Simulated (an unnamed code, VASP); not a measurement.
# Two plane-wave programs on Pb

```xyz
2
Lattice="3.4800 0.0000 0.0000 -1.7400 3.0138 0.0000 0.0000 0.0000 5.5900" Properties=species:S:1:pos:R:3 pbc="T T T"
Pb    0.0000    2.0092    1.3975
Pb    1.7400    1.0046    4.1925
```

Alike in both runs: task single point; functional PBEsol; k mesh 18 × 18 × 10; occupations gaussian, width 0.15 eV; no spin polarisation.

```csv
,VASP,unnamed code
version,VASP 6.6.1,unnamed code
potentials or method,"VASP PAW PBE potentials, release 64 (Pb_d)","scalar-relativistic, plane waves, PAW"
plane-wave cutoff (eV),520,420
valence electrons in the cell,28,28
```

The unnamed code gave:

```
gap on the k mesh at the Fermi level (eV)                     : none
pressure (GPa)                                                : 1.0
traceless stress, the component that is largest in VASP (GPa) : 1.30
```

**Question.** Which values does VASP return?

**Answer.** gap on the k mesh at the Fermi level (eV): none; pressure (GPa): 0.9; traceless stress, the component that is largest in VASP (GPa): 1.30.

VASP's potentials were made for PBE, not for PBEsol. A gap of «none» marks a metal or a gap that the smearing closes. The functional is the same, so the differences come from potentials, cutoffs and numerics.

Neither program's run includes spin-orbit coupling.

Run times:

- unnamed code: 19 s of wall time on 1 thread of an Arm Neoverse V1, started by `dft run input.yaml --threads 1 --pin off --max-ram 2560MiB --backend cpu --events-out ev --progress --plain --runs-dir out`.

Each time is that of a single run on a host shared with other jobs, which can slow it. A time includes anything else that the run computed. The unnamed code was a development build. These times show the scale of the cost.
